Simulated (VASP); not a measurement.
# Si11N16 (a cell with a defect): single point with PBE

Si11N16 (a cell with a defect):

```xyz
27
Lattice="7.6634 0.0000 0.0000 -3.8317 6.6367 0.0000 0.0000 0.0000 5.8523" Properties=species:S:1:pos:R:3 pbc="T T T"
Si   -1.4513    5.4832    2.2789
Si    2.3795    1.5457    1.0750
Si    4.0343    3.9258    0.7506
Si   -0.1638    2.6776    2.2089
Si    1.5825    5.1024    2.2120
Si    5.2681    1.1030    0.6783
Si   -1.4633    5.5552    5.1203
Si    4.0312    3.8778    3.6392
Si   -0.2357    2.6863    5.1502
Si    1.5867    4.3742    5.1553
Si    5.2135    1.1572    3.6700
N    -0.0286    4.4346    2.1988
N     3.9089    2.1998    0.8058
N     4.8065    4.4500    2.1764
N    -1.4368    6.4499    0.7954
N     2.4692    4.6894    0.7731
N     1.3898    2.1270    2.2078
N    -1.0031    2.1432    0.7493
N     5.2582    0.1961    2.1767
N    -0.1304    4.4324    5.1713
N     3.9207    2.2196    3.5299
N     4.7970    4.4033    5.1481
N    -1.5765    6.2821    3.6819
N     2.4393    4.6495    3.6556
N     1.4914    2.5428    5.3349
N    -0.9396    2.1423    3.6704
N     5.2448    0.2890    5.0960
```

```yaml
Program: VASP 6.6.1
Task: single point
Functional: PBE
Potentials_or_basis: VASP PAW PBE potentials, release 64 (Si, N)
Cutoff: 520 eV
k_mesh: 1 × 1 × 1
Occupations: fermi-dirac, width 0.01 eV
Spin: collinear spin
Starting_moments: "[0.0, 0.0, 0.0, 0.0, 0.0, 0.0, 0.0, 0.0, 0.0, 0.0, 0.0, 0.01, 0.02, 0.0, 0.0, 0.02, 0.16, 0.0, 0.0, 0.04, 0.01, 0.0, 0.0, 0.02, 0.45, 0.0, 0.0] μB"
Fixed_moment: 1 μB
Dipole_correction: no
Charge: -3
Further_INCAR_settings: ALGO = Normal; EDIFF = 1e-06; NBANDS = 85; NELECT = 127.0
```

```json
{"Largest force": "3.118 eV/Å", "Net moment": "1.00 μB per cell", "Site moments": "Si -0.00, -0.01 (each value once); N +0.02, +0.05, +0.01, -0.00, +0.00, +0.18, +0.03, +0.21, +0.20 (each value once) μB", "Valence electrons inside the program's atomic spheres": "Si 1.71, 1.68, 1.69, 1.66, 1.70, 1.64 (each value once); N 3.96, 4.01, 4.00, 3.94, 3.98, 3.93, 3.88, 3.95, 3.80 (each value once)"}
```

Forces on the atoms (eV/Å):
```
Si   0.062  0.176  0.033
Si  -1.375  0.301 -2.783
Si   0.095  0.143  0.091
Si  -0.034  0.012  0.096
Si   0.058  0.057  0.103
Si   0.019 -0.065  0.147
Si   0.039 -0.276 -0.148
Si   0.098  0.098  0.084
Si   0.081 -0.171  0.146
Si   0.121 -0.112  0.152
Si  -0.022  0.030  0.068
N    0.001  0.064 -0.072
N    0.079  0.082  0.075
N    0.087  0.096  0.030
N   -0.118  0.035 -0.272
N    0.069  0.018  0.118
N   -0.035 -0.175  0.205
N   -0.073  0.024  0.108
N    0.154  0.031  0.095
N    0.113 -0.165 -0.018
N    0.213  0.231  0.460
N    0.054  0.117  0.100
N    0.008 -0.054  0.065
N   -0.041 -0.126  0.103
N    0.142 -0.285  0.812
N    0.188 -0.069  0.122
N    0.018 -0.018  0.080
```

It took 2.8 min on 1 thread of AMD EPYC 7R13 (shared host), peak memory 0.48 GiB.

Caveat: the k points lie up to 1.07 Å⁻¹ apart, too coarse for converged energies, forces and pressures; the cell carries a net charge on a neutralising background, which shifts energy and pressure; the total moment is fixed, so each spin has its own Fermi level and the state may be an excited one.
